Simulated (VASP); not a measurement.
A run of VASP 6.6.1 is set up as follows.

Contents of INCAR:

```
PREC = Accurate
ENCUT = 520
EDIFF = 1E-6
ISMEAR = -1
SIGMA = 0.05
LREAL = F
LASPH = T
NELM = 120
ALGO = Normal
ISIF = 2
LWAVE = F
LCHARG = F
LDIPOL = T
IDIPOL = 3
DIPOL = 0.5 0.5 0.500
GGA = PE
NBANDS = 11
GGA_COMPAT = F
NELMDL = -8
```

The input KPOINTS:

```
Automatic mesh
0
Gamma
  18 18 1
```

The input POSCAR:

```
C
1.0
    2.3925204364      0.0000000000      0.0000000000
   -1.1962602182      2.0719834770      0.0000000000
    0.0000000000      0.0000000000     16.0000000000
C
2
Direct
    0.3333333333      0.6666666667      0.5000000168
    0.6666666667      0.3333333333      0.4999999832
```

Potentials or basis: VASP PAW PBE potentials, release 64 (C).

Run with:

```console
$ cat potpaw_PBE.64/C/POTCAR > POTCAR
$ mpirun -np 1 vasp_std > vasp.out
```

Question: What does it give for the band gap on the k mesh?

Answer: Zero (filled and empty bands touch).

Caveat: the cell differs from its parent crystal (plane stretched by 0.97).

Timing: the PBE single point behind this (2 atoms in its input) took 36 s of wall time on one MPI rank of Intel Xeon (Emerald Rapids). The host was shared with other jobs.
